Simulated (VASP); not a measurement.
Wanted: the native input for a VASP 6.6.1 run.

- Task: single point
- Functional: PBE
- Potentials or basis: VASP PAW PBE potentials, release 64 (Zr_sv, C)
- Cutoff: 600 eV
- k mesh: 20 × 20 × 20
- Occupations: gaussian, width 0.1 eV
- Spin: no spin polarisation
- Dipole correction: no
- Further INCAR settings: ALGO = Normal; EDIFF = 1e-06; NBANDS = 15

The structure of ZrC lies in POSCAR:

```
ZrC
1.0
    0.0000000000      2.3306141876      2.3306141876
    2.3306141876      0.0000000000      2.3306141876
    2.3306141876      2.3306141876      0.0000000000
Zr C
1 1
Direct
    0.5000000000      0.5000000000      0.5000000000
    0.0000000000      0.0000000000      0.0000000000
```

These files were run (other wordings do the same):

INCAR

```
  PREC = Accurate
  ENCUT = 600
  EDIFF = 1E-6
  ISMEAR = 0
  SIGMA = 0.1
  LREAL = F
  LASPH = T
  NELM = 120
  ALGO = Normal
  ISIF = 2
  LWAVE = F
  LCHARG = T
  GGA = PE
  LELF = T
  LVHAR = T
  NBANDS = 15
  GGA_COMPAT = F
```

KPOINTS

```
regular mesh
0
Gamma
  20 20 20
```

Potentials or basis: VASP PAW PBE potentials, release 64 (Zr_sv, C).

Command:

```bash
$ cat potpaw_PBE.64/Zr_sv/POTCAR potpaw_PBE.64/C/POTCAR > POTCAR
$ mpirun -np 1 vasp_std > vasp.out
```

Results of the run:

```
Pressure               : 7.4 GPa
Band gap on the k mesh : zero (bands 8 and 9 overlap by 1.32 eV)
```

Caveat: the cell stands under pressure.

Wall time 5.8 min on 1 thread of Intel Xeon 8259CL (shared host), peak memory 0.22 GiB.
